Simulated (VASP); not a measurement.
Runs of VASP 6.6.1 on ZrH. The structure is that of space group P4_2/mmc (No. 131), or close to it. The cells are those of the table. 

```tsv
task	cell	gap on the mesh (eV)	pressure (GPa)
electric field gradients	a = 3.232, b = 3.232, c = 4.931 Å, 4 atoms	none	-1.4
single point	a = 3.264, b = 3.264, c = 4.981 Å, 4 atoms	none	(a)
single point	a = 3.306, b = 3.306, c = 5.045 Å, 4 atoms	none	-8.5
single point	a = 3.199, b = 3.199, c = 4.881 Å, 4 atoms	none	2.5
```

Alike in all rows: level PBEsol; potentials or basis VASP PAW PBE potentials, release 64 (Zr_sv, H); no spin polarisation; k mesh 9 × 9 × 6; cutoff (eV) 520; smearing fermi-dirac 0.02 eV.

**Question.** Estimate the missing entries.

**Answer.** (a) -4.7.

Caveats: the PAW data sets were made with another functional, which shifts forces and pressure a little; the cell stands under tension (at least some runs).

A k mesh can miss the band edges, and the runs leave out spin-orbit coupling on Zr.

A gap of «none» marks levels without a gap at the run's occupations.

Cost: 4 timed runs behind this (inputs of 4 atoms) needed 60 s to 1.8 min of wall time each, on one MPI rank of virtual AMD Turin. Launch command: `mpirun -np 1 vasp_std > vasp.out`. The hosts were shared, so the times are rough.
